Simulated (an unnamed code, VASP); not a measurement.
**Al16HRu16 in VASP and in the unnamed code**

The input INCAR:

```
SYSTEM = Al16HRu16
PREC     = Accurate       ! precision mode
ENCUT    = 520            ! plane-wave cutoff, eV
EDIFF    = 1E-7           ! SCF threshold, eV
ISMEAR   = 1              ! smearing method
SIGMA    = 0.1            ! smearing width, eV
LREAL    = Auto         
LASPH    = .True.         ! aspherical terms in the spheres
NELM     = 100            ! most SCF steps
ALGO     = Normal         ! electronic algorithm
ISIF     = 2              ! what is computed and relaxed
LWAVE    = .False.        ! write WAVECAR
LCHARG   = .True.         ! write CHGCAR
GGA      = PE             ! functional
LELF     = .True.         ! ELF
LVHAR    = .True.       
NBANDS   = 158            ! bands
LUSENCCL = .False.
```

The input KPOINTS:

```
Automatic mesh
0
Gamma
  4 4 4
  0 0 0
```

Contents of POSCAR:

```
Al16HRu16
1.0
    0.0000000000      6.0068828200      6.0068828200
    6.0068828200      0.0000000000      6.0068828200
    6.0068828200      6.0068828200      0.0000000000
Al Ru H
16 16 1
Direct
    0.0005105100      0.0001421100     -0.0005624900
    0.2485098600      0.2525335500      0.2498184500
   -0.0025740600      0.0014454900      0.5009224100
    0.2498189100      0.2494436200      0.7501509600
    0.0029594200      0.4997913800     -0.0003560200
    0.2500043800      0.7497602800      0.2498290900
    0.0003580600      0.4981495700      0.5014428500
    0.2500065400      0.7471595200      0.7525865100
    0.5001891500     -0.0000400700     -0.0003647800
    0.7501580100      0.2470042900      0.2524367500
    0.5028020000     -0.0000516200      0.4998003200
    0.7518087700      0.2495918600      0.7499982800
    0.5001948000      0.4986738300     -0.0018525300
    0.7629671400      0.7536595400      0.2459389900
    0.4962969900      0.4869896200      0.5125952200
    0.7512824200      0.7497651400      0.7470478700
    0.1249243100      0.1250210000      0.1249726300
    0.3752430300      0.3747142500      0.3746666800
    0.1275775000      0.1223912200      0.6241423400
    0.3756614900      0.3720934400      0.8775639800
    0.1279372700      0.6242307700      0.1252910600
    0.3698060200      0.8801585700      0.3786243900
    0.1250358600      0.6249268400      0.6248747200
    0.3753343200      0.8746214800      0.8745658900
    0.6250260900      0.1249187700      0.1248871200
    0.8736638000      0.3762925500      0.3748068300
    0.6257274700      0.1220198500      0.6275038900
    0.8745205400      0.3754419100      0.8772071800
    0.6289949300      0.6209687500      0.1194267500
    0.8778717000      0.8743060600      0.3753525400
    0.6251696400      0.6247807000      0.6233048200
    0.8752341200      0.8746996200      0.8746781700
    0.5515526500      0.6984110700      0.3011691500
```

Input for the unnamed code:

```yaml
crystal:
  lattice:
    - [0.0, 6.00688282, 6.00688282]
    - [6.00688282, 0.0, 6.00688282]
    - [6.00688282, 6.00688282, 0.0]
  atoms:
    - { symbol: Al, position: [0.00051051, 0.00014211, -0.00056249] }
    - { symbol: Al, position: [0.24850986, 0.25253355, 0.24981845] }
    - { symbol: Ru, position: [0.12492431, 0.125021, 0.12497263] }
    - { symbol: Ru, position: [0.37524303, 0.37471425, 0.37466668] }
    - { symbol: Al, position: [-0.00257406, 0.00144549, 0.50092241] }
    - { symbol: Al, position: [0.24981891, 0.24944362, 0.75015096] }
    - { symbol: Ru, position: [0.1275775, 0.12239122, 0.62414234] }
    - { symbol: Ru, position: [0.37566149, 0.37209344, 0.87756398] }
    - { symbol: Al, position: [0.00295942, 0.49979138, -0.00035602] }
    - { symbol: Al, position: [0.25000438, 0.74976028, 0.24982909] }
    - { symbol: Ru, position: [0.12793727, 0.62423077, 0.12529106] }
    - { symbol: Ru, position: [0.36980602, 0.88015857, 0.37862439] }
    - { symbol: Al, position: [0.00035806, 0.49814957, 0.50144285] }
    - { symbol: Al, position: [0.25000654, 0.74715952, 0.75258651] }
    - { symbol: Ru, position: [0.12503586, 0.62492684, 0.62487472] }
    - { symbol: Ru, position: [0.37533432, 0.87462148, 0.87456589] }
    - { symbol: Al, position: [0.50018915, -4.007e-05, -0.00036478] }
    - { symbol: Al, position: [0.75015801, 0.24700429, 0.25243675] }
    - { symbol: Ru, position: [0.62502609, 0.12491877, 0.12488712] }
    - { symbol: Ru, position: [0.8736638, 0.37629255, 0.37480683] }
    - { symbol: Al, position: [0.502802, -5.162e-05, 0.49980032] }
    - { symbol: Al, position: [0.75180877, 0.24959186, 0.74999828] }
    - { symbol: Ru, position: [0.62572747, 0.12201985, 0.62750389] }
    - { symbol: Ru, position: [0.87452054, 0.37544191, 0.87720718] }
    - { symbol: Al, position: [0.5001948, 0.49867383, -0.00185253] }
    - { symbol: Al, position: [0.76296714, 0.75365954, 0.24593899] }
    - { symbol: Ru, position: [0.62899493, 0.62096875, 0.11942675] }
    - { symbol: Ru, position: [0.8778717, 0.87430606, 0.37535254] }
    - { symbol: Al, position: [0.49629699, 0.48698962, 0.51259522] }
    - { symbol: Al, position: [0.75128242, 0.74976514, 0.74704787] }
    - { symbol: Ru, position: [0.62516964, 0.6247807, 0.62330482] }
    - { symbol: Ru, position: [0.87523412, 0.87469962, 0.87467817] }
    - { symbol: H, position: [0.55155265, 0.69841107, 0.30116915] }
basis:
  ecutwfc: 420
  xc_grid: 2
hamiltonian:
  xc: pbe
  pseudopotentials: { kind: paw, paw: { folder: soft_1 } }
kpoints:
  mp_grid: { grid: [4, 4, 4] }
scf:
  occupations: { method: methfessel_paxton, width: 0.1 }
  max_iter: 140
output:
  forces: true
  eigenvalues: true
checkpoint:
  write: "../q0.end.mesh.run"
  compress: false
  write_wavefunctions: false
  write_every: 100000
```

Alike in both runs: task single point; functional PBE; k mesh 4 × 4 × 4; occupations methfessel-paxton of order 1, width 0.1 eV; no spin polarisation.

|  | VASP | unnamed code |
| --- | --- | --- |
| version | VASP 6.6.1 | unnamed code |
| potentials or method | VASP PAW PBE potentials, release 64 (Al, Ru_pv, H) | plane-wave PAW DFT |
| plane-wave cutoff (eV) | 520 | 420 |
| valence electrons in the cell | 273 | 305 |

The unnamed code gave:

- rms of the force components (eV/Å): 0.025

Question: Which values does VASP return?

Answer: rms of the force components (eV/Å): 0.026.

VASP's potentials hold 273 valence electrons a cell and the unnamed code's 305, so a difference there can come from the potentials and not from the codes. The unnamed code's warnings: near symmetry operation missed by atoms.

Time and hardware:

- unnamed code: 34 s of wall time on 8 threads of an Intel Xeon Platinum 8488C (Sapphire Rapids), started by `dft run input.yaml --threads 8 --pin off --max-ram 18841MiB --backend cpu --events-out ev --progress --plain --runs-dir out`.

Each run was timed once on a host shared with other jobs, which can slow it. A run may also have computed things that aren't shown. The unnamed code was a development build. These times show the scale of the cost.
